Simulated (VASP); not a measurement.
# Mg2Cd3S2 (P-3m1) in VASP: notebook

Mg2Cd3S2 is run at these levels: PBE; tasks: single point.

All numbers are computed with VASP 6.6.1; they aren't measurements. Logs are shortened: lines on timing, memory, paths and dates and some standing lists are left out, and cuts for length are marked.

**1. The cell of the first run**

It takes space group P-3m1 (No. 164, trigonal). Conventional cell: a = 5.572 Å, b = 5.572 Å, c = 6.649 Å, α = 90.00°, β = 90.00°, γ = 120.00°. Mg (site symmetry -3m) has 6 Cd at 2.79 Å and 2 Mg at 3.32 Å within 3.7 Å. Mg (site symmetry -3m) has 6 S at 3.29 Å and 2 Mg at 3.32 Å and 12 Cd at 4.34 Å within 4.4 Å. Within 3.7 Å of Cd (site symmetry 2/m) lie 4 Cd at 2.79 Å and 2 Mg at 2.79 Å and 2 S at 3.07 Å. Within 4.4 Å of S (site symmetry 3m) lie 6 Cd at 3.07 to 4.35 Å and 6 Mg at 3.29 to 4.14 Å and 3 S at 3.52 Å.

The cell was generated, and may not be a known phase.

**2. Single point, PBE**

File INCAR:

```
ALGO = Normal ; EDIFF = 1E-6
ENCUT = 600 ; GGA = PE
GGA_COMPAT = F ; ISIF = 2
ISMEAR = 0 ; LASPH = T
LCHARG = T ; LELF = T
LREAL = F ; LVHAR = T
LWAVE = F ; NBANDS = 35
NELM = 120 ; PREC = Accurate
SIGMA = 0.2
```

File KPOINTS:

```
k-points
0
Gamma
  4 4 2
```

File POSCAR:

```
Mg2Cd3S2
1.0
    5.5718809063      0.0000000032      0.0000000000
   -2.7859404560      4.8253904101      0.0000000000
    0.0000000000      0.0000000000      6.6487730517
Mg Cd S
2 3 2
Direct
    0.0000000000      0.0000000000      0.5000000000
    0.0000000000      0.0000000000      0.0000000000
    0.5000000000      0.0000000000      0.5000000000
    0.0000000000      0.5000000000      0.5000000000
    0.5000000000      0.5000000000      0.5000000000
    0.3333333333      0.6666666667      0.1071904492
    0.6666666667      0.3333333333      0.8928095508
```

Potentials or basis: VASP PAW PBE potentials, release 64 (Mg, Cd, S).

Launch:

```console
> cat potpaw_PBE.64/Mg/POTCAR potpaw_PBE.64/Cd/POTCAR potpaw_PBE.64/S/POTCAR > POTCAR
> mpirun -np 1 vasp_std > vasp.out
```

OUTCAR:

```text
EDIFF = 1E-6
   ENCUT = 600
   GGA = PE
   ISIF = 2
   ISMEAR = 0
   LASPH = T
   LREAL = F
   NELM = 120
   PREC = Accurate

 ion  position               nearest neighbor table
   1  0.000  0.000  0.500-   5 2.79   5 2.79   3 2.79   3 2.79   4 2.79   4 2.79   2 3.32   2 3.32

   2  0.000  0.000  0.000-   1 3.32   1 3.32
   3  0.500  0.000  0.500-   4 2.79   4 2.79   1 2.79   1 2.79   5 2.79   5 2.79   7 3.07   6 3.07

   4  0.000  0.500  0.500-   3 2.79   3 2.79   5 2.79   5 2.79   1 2.79   1 2.79   7 3.07   6 3.07

   5  0.500  0.500  0.500-   1 2.79   1 2.79   4 2.79   4 2.79   3 2.79   3 2.79   7 3.07   6 3.07

   6  0.333  0.667  0.107-   4 3.07   3 3.07   5 3.07
   7  0.667  0.333  0.893-   4 3.07   3 3.07   5 3.07

  LATTYP: Found a hexagonal cell.
 ALAT       =     5.5718809063
 C/A-ratio  =     1.1932726423

  Lattice vectors:

 A1 = (   5.5718809063,   0.0000000032,   0.0000000000)
 A2 = (  -2.7859404560,   4.8253904101,   0.0000000000)
 A3 = (   0.0000000000,   0.0000000000,   6.6487730517)

Analysis of symmetry for initial positions (statically):
=====================================================================
 Subroutine PRICEL returns:
 Original cell was already a primitive cell.

 Routine SETGRP: Setting up the symmetry group for a
 hexagonal supercell.

 Subroutine GETGRP returns: Found 12 space group operations
 (whereof 12 operations were pure point group operations)
 out of a pool of 24 trial point group operations.

The static configuration has the point symmetry D_3d.

Analysis of symmetry for dynamics (positions and initial velocities):
=====================================================================
 Subroutine PRICEL returns:
 Original cell was already a primitive cell.

 Routine SETGRP: Setting up the symmetry group for a
 hexagonal supercell.

 Subroutine GETGRP returns: Found 12 space group operations
 (whereof 12 operations were pure point group operations)
 out of a pool of 24 trial point group operations.

The dynamic configuration has the point symmetry D_3d.

 Subroutine INISYM returns: Found 12 space group operations
 (whereof 12 operations are pure point group operations),
 and found     1 'primitive' translations

----------------------------------------------------------------------------------------

                                     Primitive cell

  volume of cell :     178.7622

  direct lattice vectors                    reciprocal lattice vectors
     5.571880906  0.000000003  0.000000000     0.179472608  0.103618559  0.000000000
    -2.785940456  4.825390410  0.000000000    -0.000000000  0.207237118  0.000000000
     0.000000000  0.000000000  6.648773052     0.000000000  0.000000000  0.150403690

  length of vectors
     5.571880906  5.571880906  6.648773052     0.207237118  0.207237118  0.150403690

  position of ions in fractional coordinates (direct lattice)
     0.000000000  0.000000000  0.500000000
     0.000000000  0.000000000  0.000000000
     0.500000000  0.000000000  0.500000000
     1.000000000  0.500000000  0.500000000
     0.500000000  0.500000000  0.500000000
     0.333333333  0.666666667  0.107190449
     0.666666667  0.333333333  0.892809551

  ion indices of the primitive-cell ions
   primitive index   ion index
                 1           1
                 2           2
                 3           3
                 4           4
                 5           5
                 6           6
                 7           7

----------------------------------------------------------------------------------------

 KPOINTS: k-points

Automatic generation of k-mesh.
 Grid dimensions read from file:
 generate k-points for:    4    4    2

 Generating k-lattice:

  Cartesian coordinates                     Fractional coordinates (reciprocal lattice)
     0.044868152  0.025904640  0.000000000     0.250000000 -0.000000000  0.000000000
    -0.000000000  0.051809279  0.000000000     0.000000000  0.250000000  0.000000000
     0.000000000  0.000000000  0.075201845     0.000000000  0.000000000  0.500000000

  Length of vectors
     0.051809279  0.051809279  0.075201845

  Shift w.r.t. Gamma in fractional coordinates (k-lattice)
     0.000000000  0.000000000  0.000000000

 Subroutine IBZKPT returns following result:
 ===========================================

 Found      8 irreducible k-points:

 Following reciprocal coordinates:
            Coordinates               Weight
  0.000000  0.000000  0.000000      1.000000
  0.250000 -0.000000  0.000000      6.000000
  0.500000 -0.000000  0.000000      3.000000
  0.250000  0.250000  0.000000      6.000000
  0.000000  0.000000  0.500000      1.000000
  0.250000 -0.000000  0.500000      6.000000
  0.500000 -0.000000  0.500000      3.000000
  0.250000  0.250000  0.500000      6.000000
   k-points           NKPTS =      8   k-points in BZ     NKDIM =      8   number of bands    NBANDS=     35
   number of dos      NEDOS =    301   number of ions     NIONS =      7
   total plane-waves  NPLWV = 124416
   dimension x,y,z NGX =    48 NGY =   48 NGZ =   54
   dimension x,y,z NGXF=    96 NGYF=   96 NGZF=  108
   ions per type =               2   3   2
   NGX,Y,Z   is equivalent  to a cutoff of  14.32, 14.32, 13.50 a.u.
   NGXF,Y,Z  is equivalent  to a cutoff of  28.64, 28.64, 27.00 a.u.
 SYSTEM =  unknown system
   PREC   = accura    normal or accurate (medium, high low for compatibility)
   ISTART =      0    job   : 0-new  1-cont  2-samecut
   ICHARG =      2    charge: 1-file 2-atom 10-const
   ISPIN  =      1    spin polarized calculation?
   LNONCOLLINEAR =      F non collinear calculations
   LSORBIT =      F    spin-orbit coupling
   LASPH  =      T    aspherical Exc in radial PAW
   ENCUT  =  600.0 eV  44.10 Ry    6.64 a.u.  11.13 11.13 13.28*2*pi/ulx,y,z
   NELM   =    120;   NELMIN=  2; NELMDL= -5     # of ELM steps
   EDIFF  = 0.1E-05   stopping-criterion for ELM
   LREAL  =      F    real-space projection
   EDIFFG = 0.1E-04   stopping-criterion for IOM
   NSW    =      0    number of steps for IOM
   IBRION =     -1    ionic relax: 0-MD 1-quasi-New 2-CG
   NFREE  =      0    steps in history (QN), initial steepest desc. (CG)
   ISIF   =      2    stress and relaxation
   ISYM   =      2    0-nonsym 1-usesym 2-fastsym
   POTIM  = 0.5000    time-step for ionic-motion
   TEBEG  =    0.0;   TEEND  =   0.0 temperature during run
   PSTRESS=    0.0 pullay stress
   NELECT =      52.0000    total number of electrons
   NUPDOWN=      -1.0000    fix difference up-down
   EMIN   =  10.00;   EMAX   =-10.00  energy-range for DOS
   EFERMI =   0.00;   METHOD = LEGACY
   ISMEAR =     0;   SIGMA  =   0.20  broadening in eV -4-tet -1-fermi 0-gaus
   EFERMI_NEDOS =   21; number of points for ismear=-14 and -15
   IALGO  =     38    algorithm
   IMIX   =      4    mixing-type and parameters
     AMIX     =   0.40;   BMIX     =  1.00
     AMIX_MAG =   1.60;   BMIX_MAG =  1.00
  volume/ion in A,a.u.               =      25.54       172.34
  Fermi-wavevector in a.u.,A,eV,Ry     =   1.084719  2.049822 16.008831  1.176616
  Thomas-Fermi vector in A             =   2.220816
   LORBIT       =      0    0 simple, 1 ext, 2 COOP (PROOUT), +10 PAW based schemes
   GGA     = PE    functional components
   LHFCALC =     F    Hartree Fock is set to
   AEXX    =    0.0000 exact exchange contribution
   IVDW    =     0    specifies the selected vdW correction
   LEPSILON=     F    determine dielectric tensor
   LRPA    =     F    only Hartree local field effects (RPA)
 non-spin polarized calculation
 Gauss-broadening in eV      SIGMA  =   0.20
  energy-cutoff  :      600.00
  volume of cell :      178.76
 maximum number of plane-waves:      5984
 NGX is ok and might be reduce to    48

 number of electron      52.0000011 magnetization

 Free energy of the ion-electron system (eV)
  ---------------------------------------------------
  ext. energy  EPLUGINS =         0.00000000
  ---------------------------------------------------
  free energy    TOTEN  =       -11.73167979 eV

  energy without entropy =      -11.61191865  energy(sigma->0) =      -11.67179922

 E-fermi :   1.6353     XC(G=0):  -9.0159

 val. band max:        1.6307567409   @ k =   0.2500  -0.0000   0.5000
 cond. band min:       1.6353856036   @ k =   0.5000  -0.0000   0.0000
 fundamental gap:      0.0046288627
 Fermi energy:         1.6352684412

 k-point     1 :       0.0000    0.0000    0.0000
  band No.  band energies     occupation
      1     -10.0554      2.00000
      2      -9.2184      2.00000
      3      -8.2527      2.00000
      4      -7.8758      2.00000
      5      -7.8758      2.00000
      6      -7.5645      2.00000
[... 27 lines left out ...]
     34       5.7677      0.00000
     35       7.1335      0.00000

 k-point     2 :       0.2500   -0.0000    0.0000
  band No.  band energies     occupation
      1      -9.9453      2.00000
      2      -9.3251      2.00000
      3      -8.0503      2.00000
      4      -7.8128      2.00000
      5      -7.6338      2.00000
      6      -7.3901      2.00000
[... 27 lines left out ...]
     34       6.5687      0.00000
     35       7.1256      0.00000

 k-point     3 :       0.5000   -0.0000    0.0000
  band No.  band energies     occupation
      1      -9.7673      2.00000
      2      -9.4994      2.00000
      3      -7.8981      2.00000
      4      -7.5522      2.00000
      5      -7.1960      2.00000
      6      -7.1407      2.00000
[... 27 lines left out ...]
     34       7.1546      0.00000
     35       7.5124      0.00000
[... 115 lines left out ...]
 k-point     7 :       0.5000   -0.0000    0.5000
  band No.  band energies     occupation
      1      -9.7127      2.00000
      2      -9.5462      2.00000
      3      -7.8981      2.00000
      4      -7.5516      2.00000
      5      -7.1795      2.00000
      6      -7.1418      2.00000
[... 27 lines left out ...]
     34       7.3617      0.00000
     35       7.7737      0.00000

 k-point     8 :       0.2500    0.2500    0.5000
  band No.  band energies     occupation
      1      -9.7153      2.00000
      2      -9.5434      2.00000
      3      -7.7036      2.00000
      4      -7.6964      2.00000
      5      -7.3786      2.00000
      6      -7.0975      2.00000
[... 27 lines left out ...]
     34       6.9921      0.00000
     35       7.4455      0.00000

------------------------ aborting loop because EDIFF is reached ----------------------------------------

  FORCE on cell =-STRESS in cart. coord.  units (eV):
  Direction    XX          YY          ZZ          XY          YZ          ZX
  --------------------------------------------------------------------------------------
  -------------------------------------------------------------------------------------
  Total        0.2579663      0.2579663     -0.0184815     -0.0000000      0.0000000     -0.0000000
  in kB        2.3120530      2.3120530     -0.1656428     -0.0000000      0.0000000     -0.0000000
  external PRESSURE =       1.4861544 kB  Pullay stress =       0.0000000 kB

 VOLUME and BASIS-vectors are now :
 -----------------------------------------------------------------------------
  energy-cutoff  :      600.00
  volume of cell :      178.76
      direct lattice vectors                 reciprocal lattice vectors
     5.571880906  0.000000003  0.000000000     0.179472608  0.103618559  0.000000000
    -2.785940456  4.825390410  0.000000000    -0.000000000  0.207237118  0.000000000
     0.000000000  0.000000000  6.648773052     0.000000000  0.000000000  0.150403690

 POSITION                                       TOTAL-FORCE (eV/Angst)
 -----------------------------------------------------------------------------------
      0.00000      0.00000      3.32439        -0.000000     -0.000000      0.000000
      0.00000      0.00000      0.00000        -0.000000     -0.000000      0.000000
      2.78594      0.00000      3.32439        -0.000000     -0.000000      0.000000
     -1.39297      2.41270      3.32439        -0.000000     -0.000000      0.000000
      1.39297      2.41270      3.32439        -0.000000     -0.000000      0.000000
     -0.00000      3.21693      0.71268         0.000000      0.000000     -0.045299
      2.78594      1.60846      5.93609        -0.000000     -0.000000      0.045299
 -----------------------------------------------------------------------------------
    total drift:                                0.000000      0.000000     -0.000000

  FREE ENERGIE OF THE ION-ELECTRON SYSTEM (eV)
  ---------------------------------------------------
  free  energy   TOTEN  =       -11.7316797912 eV

  energy  without entropy=      -11.6119186499  energy(sigma->0) =      -11.67179922
```

It took 75 s on 1 thread of Intel Xeon (Emerald Rapids), shared host; peak memory 0.37 GiB.

Results:

```
Free energy            : -11.7317 eV
Pressure               : 0.1 GPa
Largest force          : 0.045 eV/Å
Band gap on the k mesh : zero (bands 26 and 27 overlap by 0.45 eV)
```

Forces on the atoms (eV/Å):
```
Mg   0.000  0.000  0.000
Mg   0.000  0.000  0.000
Cd   0.000  0.000  0.000
Cd   0.000  0.000  0.000
Cd   0.000  0.000  0.000
S    0.000  0.000 -0.045
S    0.000  0.000  0.045
```

Stress tensor (GPa, compression positive):
```
 0.23  0.00  0.00
 0.00  0.23  0.00
 0.00  0.00 -0.02
```

Levels at points of the mesh, in eV from the Fermi level:
| k point | band 23 | band 24 | band 25 | band 26 | band 27 | band 28 | band 29 | band 30 |
| --- | --- | --- | --- | --- | --- | --- | --- | --- |
| (0.00, 0.00, 0.00) | -1.52 | -1.46 | -0.50 | 0.18 | 0.18 | 0.49 | 1.77 | 1.97 |
| (0.50, 0.00, 0.00) | -1.07 | -1.05 | -0.74 | -0.27 | 0.00 | 1.17 | 1.69 | 3.92 |
| (0.00, 0.00, 0.50) | -1.20 | -1.20 | -0.30 | -0.27 | -0.27 | 0.67 | 1.57 | 1.57 |
| (0.50, 0.00, 0.50) | -1.72 | -0.88 | -0.35 | -0.06 | 0.41 | 0.94 | 2.89 | 3.51 |

Caveat: the k points lie up to 0.47 Å⁻¹ apart; semilocal functionals underestimate gaps, and a narrow one can read as zero.

**3. Single point, PBE**

This run uses another cell than the first one, of 22.51 Å³/atom.

File INCAR:

```
SYSTEM = Mg2Cd3S2
ALGO     = Normal         ! electronic algorithm
EDIFF    = 1E-6           ! SCF threshold, eV
ENCUT    = 600            ! plane-wave cutoff, eV
GGA      = PE             ! functional
GGA_COMPAT= .FALSE.      
ISIF     = 2              ! what is computed and relaxed
ISMEAR   = 0              ! smearing method
LASPH    = .TRUE.         ! aspherical terms in the spheres
LCHARG   = .FALSE.        ! write CHGCAR
LREAL    = .FALSE.        ! projectors in reciprocal space
LWAVE    = .FALSE.        ! write WAVECAR
NBANDS   = 35             ! bands
NELM     = 120            ! most SCF steps
PREC     = Accurate       ! precision mode
SIGMA    = 0.2            ! smearing width, eV
```

File KPOINTS:

```
k-points
0
G
  4 4 3
  0 0 0
```

File POSCAR:

```
Mg2Cd3S2
1.0
    5.4931686858      0.0000000029      0.0000000000
   -2.7465843455      4.7572236277      0.0000000000
    0.0000000000      0.0000000000      6.0298503379
Mg Cd S
2 3 2
Direct
    0.3333333333      0.6666666667      0.5221148884
    0.6666666667      0.3333333333      0.4778851116
    0.5000000000      0.0000000000      0.0000000000
    0.0000000000      0.5000000000      0.0000000000
    0.5000000000      0.5000000000      0.0000000000
    0.0000000000      0.0000000000      0.7280629475
    0.0000000000      0.0000000000      0.2719370525
```

Potentials or basis: VASP PAW PBE potentials, release 64 (Mg, Cd, S).

Launch:

```console
> cat potpaw_PBE.64/Mg/POTCAR potpaw_PBE.64/Cd/POTCAR potpaw_PBE.64/S/POTCAR > POTCAR
> mpirun -np 1 vasp_std > vasp.out
```

Wall time 68 s (1 thread of Intel Xeon 8481C, shared host); peak memory 0.35 GiB.

It converged, with:

* Free energy: -12.2280 eV
* Pressure: 0.7 GPa
* Largest force: 0.073 eV/Å
* Band gap on the k mesh: zero (bands 26 and 27 overlap by 0.73 eV)

Forces on the atoms (eV/Å):
```
Mg   0.000  0.000 -0.073
Mg   0.000  0.000  0.073
Cd   0.000  0.000  0.000
Cd   0.000  0.000  0.000
Cd   0.000  0.000  0.000
S    0.000  0.000 -0.034
S    0.000  0.000  0.034
```

Stress tensor (GPa, compression positive):
```
0.83 0.00 0.00
0.00 0.83 0.00
0.00 0.00 0.47
```

Levels at points of the mesh, in eV from the Fermi level:
```
           k point  band 22  band 23  band 24  band 25  band 26  band 27  band 28  band 29  band 30  band 31
(0.00, 0.00, 0.00)    -1.75    -1.53    -1.53    -1.22    -0.33    -0.17    -0.17     1.09     2.61     2.61
(0.50, 0.00, 0.00)    -2.99    -1.87    -1.83     0.15     0.56     0.80     1.18     1.23     1.60     1.90
```

Caveat: semilocal functionals underestimate gaps, and a narrow one can read as zero.

The gap in the log of VASP goes by the Fermi energy; the results here count the filled bands.